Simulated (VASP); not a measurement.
A run of VASP 6.6.1 is set up as follows.

File INCAR:

```
  PREC = Accurate
  ENCUT = 600
  EDIFF = 1E-6
  ISMEAR = 0
  SIGMA = 0.01
  LREAL = F
  LASPH = T
  NELM = 120
  ALGO = Normal
  ISIF = 2
  LWAVE = F
  LCHARG = F
  GGA = PE
  NBANDS = 14
  GGA_COMPAT = F
```

The input KPOINTS:

```
regular mesh
0
Gamma
  10 10 10
```

File POSCAR:

```
NaF
1.0
    2.7934851994      0.0000000000      0.0000000000
    0.0000000000      2.7934851994      0.0000000000
    0.0000000000      0.0000000000      2.7934851994
Na F
1 1
Direct
    0.0000000000      0.0000000000      0.0000000000
    0.5000000000      0.5000000000      0.5000000000
```

Potentials or basis: VASP PAW PBE potentials, release 64 (Na_pv, F).

Launch:

```bash
$ cat potpaw_PBE.64/Na_pv/POTCAR potpaw_PBE.64/F/POTCAR > POTCAR
$ mpirun -np 1 vasp_std > vasp.out
```

**Question.** Estimate the pressure.

**Answer.** 4.1 GPa.

**Question.** Predict the band gap on the k mesh.

**Answer.** 6.11 eV, indirect (least direct gap 6.45 eV).

A k mesh can miss the band edges.

Time and hardware: the PBE single point behind this (2 atoms in its input) took 12 s (wall time) on one MPI rank of AMD EPYC 9R45 (Zen 5). The host was shared with other jobs, which can slow a run.
